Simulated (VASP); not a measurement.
# BN (P6_3mc) in VASP: further runs

BN is run at these levels: PBEsol; tasks: single point.

Program: VASP 6.6.1. These are calculated values, not measurements. Logs are shortened: lines on timing, memory, paths and dates and some standing lists are left out, and cuts for length are marked.

### Step 1. The cell of the first run

Symmetry: P6_3mc, No. 186, hexagonal system. The conventional cell has a = 2.538 Å, b = 2.538 Å, c = 4.266 Å, α = 90.00°, β = 90.00°, γ = 120.00°. B (site symmetry 3m) has 4 N at 1.56 to 1.60 Å within 2.1 Å. N (site symmetry 3m) has 4 B at 1.56 to 1.60 Å within 2.1 Å.

### Step 2. Single point, PBEsol (strained cell)

File INCAR:

```
ALGO     = Normal         # electronic algorithm
EDIFF    = 1E-6           # SCF threshold, eV
ENCUT    = 600            # plane-wave cutoff, eV
GGA      = PS             # functional
GGA_COMPAT= False        
ISIF     = 2              # what is computed and relaxed
ISMEAR   = 0              # smearing method
LASPH    = True           # aspherical terms in the spheres
LCHARG   = True           # write CHGCAR
LELF     = True           # ELF
LREAL    = False          # projectors in reciprocal space
LVHAR    = True         
LWAVE    = False          # write WAVECAR
NBANDS   = 16             # bands
NELM     = 120            # most SCF steps
PREC     = Accurate       # precision mode
SIGMA    = 0.02           # smearing width, eV
```

File KPOINTS:

```
k-points
0
Gamma
  9 9 6
```

File POSCAR:

```
BN
1.0
    2.5384741637      0.0000000000      0.0000000000
   -1.2692370818      2.1983831126      0.0000000000
    0.0000000000      0.0000000000      4.2656941373
B N
2 2
Direct
    0.3333333333      0.6666666667     -0.0002814119
    0.6666666667      0.3333333333      0.4997185881
    0.3333333333      0.6666666667      0.3742814119
    0.6666666667      0.3333333333      0.8742814119
```

Potentials or basis: VASP PAW PBE potentials, release 64 (B, N).

Command:

```bash
cat potpaw_PBE.64/B/POTCAR potpaw_PBE.64/N/POTCAR > POTCAR
mpirun -np 1 vasp_std > vasp.out
```

OUTCAR:

```text
EDIFF = 1E-6
   ENCUT = 600
   GGA = PS
   ISIF = 2
   ISMEAR = 0
   LASPH = True
   LREAL = False
   NELM = 120
   PREC = Accurate

 ion  position               nearest neighbor table
   1  0.333  0.667  1.000-   4 1.56   4 1.56   4 1.56   3 1.60
   2  0.667  0.333  0.500-   3 1.56   3 1.56   3 1.56   4 1.60
   3  0.333  0.667  0.374-   2 1.56   2 1.56   2 1.56   1 1.60
   4  0.667  0.333  0.874-   1 1.56   1 1.56   1 1.56   2 1.60

  LATTYP: Found a hexagonal cell.
 ALAT       =     2.5384741637
 C/A-ratio  =     1.6804166055

  Lattice vectors:

 A1 = (   2.5384741637,   0.0000000000,   0.0000000000)
 A2 = (  -1.2692370818,   2.1983831126,   0.0000000000)
 A3 = (   0.0000000000,   0.0000000000,   4.2656941373)

Analysis of symmetry for initial positions (statically):
=====================================================================
 Subroutine PRICEL returns:
 Original cell was already a primitive cell.

 Routine SETGRP: Setting up the symmetry group for a
 hexagonal supercell.

 Subroutine GETGRP returns: Found 12 space group operations
 (whereof  6 operations were pure point group operations)
 out of a pool of 24 trial point group operations.

The static configuration has the point symmetry C_3v.
 The point group associated with its full space group is C_6v.

Analysis of symmetry for dynamics (positions and initial velocities):
=====================================================================
 Subroutine PRICEL returns:
 Original cell was already a primitive cell.

 Routine SETGRP: Setting up the symmetry group for a
 hexagonal supercell.

 Subroutine GETGRP returns: Found 12 space group operations
 (whereof  6 operations were pure point group operations)
 out of a pool of 24 trial point group operations.

The dynamic configuration has the point symmetry C_3v.
 The point group associated with its full space group is C_6v.

 Subroutine INISYM returns: Found 12 space group operations
 (whereof  6 operations are pure point group operations),
 and found     1 'primitive' translations

----------------------------------------------------------------------------------------

                                     Primitive cell

  volume of cell :      23.8049

  direct lattice vectors                    reciprocal lattice vectors
     2.538474164  0.000000000  0.000000000     0.393937435  0.227439884  0.000000000
    -1.269237082  2.198383113  0.000000000     0.000000000  0.454879768  0.000000000
     0.000000000  0.000000000  4.265694137     0.000000000  0.000000000  0.234428435

  length of vectors
     2.538474164  2.538474164  4.265694137     0.454879768  0.454879768  0.234428435

  position of ions in fractional coordinates (direct lattice)
     0.333333333  0.666666667  0.999718588
     0.666666667  0.333333333  0.499718588
     0.333333333  0.666666667  0.374281412
     0.666666667  0.333333333  0.874281412

  ion indices of the primitive-cell ions
   primitive index   ion index
                 1           1
                 2           2
                 3           3
                 4           4

----------------------------------------------------------------------------------------

 KPOINTS: k-points

Automatic generation of k-mesh.
 Grid dimensions read from file:
 generate k-points for:    9    9    6

 Generating k-lattice:

  Cartesian coordinates                     Fractional coordinates (reciprocal lattice)
     0.043770826  0.025271098  0.000000000     0.111111111  0.000000000  0.000000000
     0.000000000  0.050542196  0.000000000     0.000000000  0.111111111  0.000000000
     0.000000000  0.000000000  0.039071406     0.000000000  0.000000000  0.166666667

  Length of vectors
     0.050542196  0.050542196  0.039071406

  Shift w.r.t. Gamma in fractional coordinates (k-lattice)
     0.000000000  0.000000000  0.000000000

 Subroutine IBZKPT returns following result:
 ===========================================

 Found     48 irreducible k-points:

 Following reciprocal coordinates:
            Coordinates               Weight
  0.000000  0.000000  0.000000      1.000000
  0.111111 -0.000000  0.000000      6.000000
  0.222222 -0.000000  0.000000      6.000000
  0.333333 -0.000000  0.000000      6.000000
  0.444444 -0.000000  0.000000      6.000000
  0.111111  0.111111  0.000000      6.000000
[... 16 lines left out ...]
  0.333333  0.222222  0.166667     24.000000
  0.333333  0.333333  0.166667      4.000000
 [... further k-points ...]
   k-points           NKPTS =     48   k-points in BZ     NKDIM =     48   number of bands    NBANDS=     16
   number of dos      NEDOS =    301   number of ions     NIONS =      4
   total plane-waves  NPLWV =  14400
   dimension x,y,z NGX =    20 NGY =   20 NGZ =   36
   dimension x,y,z NGXF=    40 NGYF=   40 NGZF=   72
   ions per type =               2   2
   NGX,Y,Z   is equivalent  to a cutoff of  13.10, 13.10, 14.03 a.u.
   NGXF,Y,Z  is equivalent  to a cutoff of  26.20, 26.20, 28.06 a.u.
 SYSTEM =  unknown system
   PREC   = accura    normal or accurate (medium, high low for compatibility)
   ISTART =      0    job   : 0-new  1-cont  2-samecut
   ICHARG =      2    charge: 1-file 2-atom 10-const
   ISPIN  =      1    spin polarized calculation?
   LNONCOLLINEAR =      F non collinear calculations
   LSORBIT =      F    spin-orbit coupling
   LASPH  =      T    aspherical Exc in radial PAW
   ENCUT  =  600.0 eV  44.10 Ry    6.64 a.u.   5.07  5.07  8.52*2*pi/ulx,y,z
   NELM   =    120;   NELMIN=  2; NELMDL= -5     # of ELM steps
   EDIFF  = 0.1E-05   stopping-criterion for ELM
   LREAL  =      F    real-space projection
   EDIFFG = 0.1E-04   stopping-criterion for IOM
   NSW    =      0    number of steps for IOM
   IBRION =     -1    ionic relax: 0-MD 1-quasi-New 2-CG
   NFREE  =      0    steps in history (QN), initial steepest desc. (CG)
   ISIF   =      2    stress and relaxation
   ISYM   =      2    0-nonsym 1-usesym 2-fastsym
   POTIM  = 0.5000    time-step for ionic-motion
   TEBEG  =    0.0;   TEEND  =   0.0 temperature during run
   PSTRESS=    0.0 pullay stress
   NELECT =      16.0000    total number of electrons
   NUPDOWN=      -1.0000    fix difference up-down
   EMIN   =  10.00;   EMAX   =-10.00  energy-range for DOS
   EFERMI =   0.00;   METHOD = LEGACY
   ISMEAR =     0;   SIGMA  =   0.02  broadening in eV -4-tet -1-fermi 0-gaus
   EFERMI_NEDOS =   21; number of points for ismear=-14 and -15
   IALGO  =     38    algorithm
   IMIX   =      4    mixing-type and parameters
     AMIX     =   0.40;   BMIX     =  1.00
     AMIX_MAG =   1.60;   BMIX_MAG =  1.00
  volume/ion in A,a.u.               =       5.95        40.16
  Fermi-wavevector in a.u.,A,eV,Ry     =   1.434034  2.709932 27.979761  2.056454
  Thomas-Fermi vector in A             =   2.553487
   LORBIT       =      0    0 simple, 1 ext, 2 COOP (PROOUT), +10 PAW based schemes
   GGA     = PS    functional components
   LHFCALC =     F    Hartree Fock is set to
   AEXX    =    0.0000 exact exchange contribution
   IVDW    =     0    specifies the selected vdW correction
   LEPSILON=     F    determine dielectric tensor
   LRPA    =     F    only Hartree local field effects (RPA)
 non-spin polarized calculation
 Gauss-broadening in eV      SIGMA  =   0.02
  energy-cutoff  :      600.00
  volume of cell :       23.80
 maximum number of plane-waves:       813
   NGX = 11   NGY = 11   NGZ = 17

 number of electron      16.0000001 magnetization

 Free energy of the ion-electron system (eV)
  ---------------------------------------------------
  ext. energy  EPLUGINS =         0.00000000
  ---------------------------------------------------
  free energy    TOTEN  =       -36.61845563 eV

  energy without entropy =      -36.61845563  energy(sigma->0) =      -36.61845563

 E-fermi :   7.5476     XC(G=0): -12.9715

 val. band max:        7.4419161609   @ k =   0.0000   0.0000   0.0000
 cond. band min:      12.3588445368   @ k =   0.3333   0.3333   0.0000
 fundamental gap:      4.9169283759
 Fermi energy:         7.5476254425

 k-point     1 :       0.0000    0.0000    0.0000
  band No.  band energies     occupation
      1     -12.9179      2.00000
      2      -8.8886      2.00000
      3      -3.5467      2.00000
      4       5.4369      2.00000
      5       5.4369      2.00000
      6       7.1093      2.00000
[... 8 lines left out ...]
     15      19.2461      0.00000
     16      23.2103      0.00000

 k-point     2 :       0.1111   -0.0000    0.0000
  band No.  band energies     occupation
      1     -12.6466      2.00000
      2      -8.6775      2.00000
      3      -3.2762      2.00000
      4       4.2459      2.00000
      5       4.9520      2.00000
      6       6.4497      2.00000
[... 8 lines left out ...]
     15      20.0091      0.00000
     16      22.8221      0.00000

 k-point     3 :       0.2222   -0.0000    0.0000
  band No.  band energies     occupation
      1     -11.8487      2.00000
      2      -8.0976      2.00000
      3      -2.4844      2.00000
      4       1.7092      2.00000
      5       3.9697      2.00000
      6       4.2395      2.00000
[... 8 lines left out ...]
     15      21.8048      0.00000
     16      22.3756      0.00000

 k-point     4 :       0.3333   -0.0000    0.0000
  band No.  band energies     occupation
      1     -10.5916      2.00000
      2      -7.4047      2.00000
      3      -1.2721      2.00000
      4      -0.7599      2.00000
      5       1.8285      2.00000
      6       3.0926      2.00000
[... 8 lines left out ...]
     15      22.9194      0.00000
     16      23.7208      0.00000
[... 324 lines left out ...]
 k-point    22 :       0.2222    0.2222    0.1667
  band No.  band energies     occupation
      1      -9.7466      2.00000
      2      -7.3687      2.00000
      3      -1.0061      2.00000
      4       0.0217      2.00000
      5       0.6899      2.00000
      6       1.9257      2.00000
[... 8 lines left out ...]
     15      22.4202      0.00000
     16      23.6036      0.00000

 k-point    23 :       0.3333    0.2222    0.1667
  band No.  band energies     occupation
      1      -8.4244      2.00000
      2      -7.1968      2.00000
      3      -1.7008      2.00000
      4      -0.6006      2.00000
      5       0.4293      2.00000
      6       1.7254      2.00000
[... 8 lines left out ...]
     15      23.2178      0.00000
     16      23.7404      0.00000

 k-point    24 :       0.3333    0.3333    0.1667
  band No.  band energies     occupation
      1      -7.5110      2.00000
      2      -7.5110      2.00000
      3      -1.6555      2.00000
      4      -0.3866      2.00000
      5      -0.3866      2.00000
      6       1.4529      2.00000
[... 8 lines left out ...]
     15      23.2845      0.00000
     16      23.2845      0.00000

 [... further k-points ...]
[... 5 lines left out ...]
  --------------------------------------------------------------------------------------
  -------------------------------------------------------------------------------------
  Total        0.0815050      0.0815050     -2.1502469      0.0000000     -0.0000000     -0.0000000
  in kB        5.4856618      5.4856618   -144.7215090      0.0000000     -0.0000000     -0.0000000
  external PRESSURE =     -44.5833952 kB  Pullay stress =       0.0000000 kB

 VOLUME and BASIS-vectors are now :
 -----------------------------------------------------------------------------
  energy-cutoff  :      600.00
  volume of cell :       23.80
      direct lattice vectors                 reciprocal lattice vectors
     2.538474164  0.000000000  0.000000000     0.393937435  0.227439884  0.000000000
    -1.269237082  2.198383113  0.000000000     0.000000000  0.454879768  0.000000000
     0.000000000  0.000000000  4.265694137     0.000000000  0.000000000  0.234428435

 POSITION                                       TOTAL-FORCE (eV/Angst)
 -----------------------------------------------------------------------------------
     -0.00000      1.46559      4.26449         0.000000     -0.000000      0.010769
      1.26924      0.73279      2.13165         0.000000      0.000000      0.010769
     -0.00000      1.46559      1.59657        -0.000000      0.000000     -0.010769
      1.26924      0.73279      3.72942         0.000000     -0.000000     -0.010769
 -----------------------------------------------------------------------------------
    total drift:                               -0.000000     -0.000000     -0.000776

  FREE ENERGIE OF THE ION-ELECTRON SYSTEM (eV)
  ---------------------------------------------------
  free  energy   TOTEN  =       -36.6184556319 eV

  energy  without entropy=      -36.6184556319  energy(sigma->0) =      -36.61845563
```

Wall time 29 s (1 thread of Intel Xeon 8259CL, shared host); peak memory 0.14 GiB.

What came out:

* Free energy: -36.6185 eV
* Pressure: -4.5 GPa
* Largest force: 0.011 eV/Å
* Band gap on the k mesh: 4.92 eV (least direct gap 7.97 eV)

Forces on the atoms (eV/Å):
```
B    0.000  0.000  0.011
B    0.000  0.000  0.011
N    0.000  0.000 -0.011
N    0.000  0.000 -0.011
```

Caveat: the cell differs from its parent crystal (strained cell); the stress differs along the axes, from -14 to 1 GPa; the PAW data sets were made with another functional, which shifts forces and pressure a little.

### Step 3. Single point, PBEsol (strained cell)

File INCAR:

```
SYSTEM = BN
PREC = Accurate
ENCUT = 600
EDIFF = 1E-6
ISMEAR = 0
SIGMA = 0.02
LREAL = .FALSE.
LASPH = .TRUE.
NELM = 120
ALGO = Normal
ISIF = 2
LWAVE = .FALSE.
LCHARG = .FALSE.
GGA = PS
NBANDS = 16
GGA_COMPAT = .FALSE.
```

File KPOINTS:

```
regular mesh
0
G
  9 9 6
  0 0 0
```

Changes to POSCAR since step 2:

```diff
@@ -2,4 +2,4 @@
 1.0
-    2.5384741637      0.0000000000      0.0000000000
-   -1.2692370818      2.1983831126      0.0000000000
+    2.5385370396      0.0000000000      0.0000000000
+   -1.2692685198      2.1984375648      0.0000000000
     0.0000000000      0.0000000000      4.2656941373
```

Potentials or basis: VASP PAW PBE potentials, release 64 (B, N).

Command:

```bash
cat potpaw_PBE.64/B/POTCAR potpaw_PBE.64/N/POTCAR > POTCAR
mpirun -np 1 vasp_std > vasp.out
```

It took 25 s on 1 thread of Intel Xeon 8259CL, shared host; peak memory 0.14 GiB.

It converged, with:

```yaml
Free_energy: -36.6185 eV
Pressure: -4.5 GPa
Largest_force: 0.011 eV/Å
Band_gap_on_the_k_mesh: 4.92 eV (least direct gap 7.97 eV)
```

Forces in eV/Å, atoms in the order of the input:
```
B    0.000  0.000  0.011
B    0.000  0.000  0.011
N    0.000  0.000 -0.011
N    0.000  0.000 -0.011
```

Stress tensor (GPa, compression positive):
```
  0.52   0.00   0.00
  0.00   0.52   0.00
  0.00   0.00 -14.47
```

Levels at points of the mesh, in eV from the valence-band top:
```
           k point  band 6  band 7  band 8  band 9  band 10  band 11
(0.00, 0.00, 0.00)   -0.33    0.00    0.00    7.97     8.42     8.42
(0.00, 0.00, 0.50)   -1.11   -1.11   -1.11    9.56     9.56     9.92
```

Caveat: the cell differs from its parent crystal (strained cell); the stress differs along the axes, from -14 to 1 GPa; the PAW data sets were made with another functional, which shifts forces and pressure a little. A k mesh can miss the band edges.
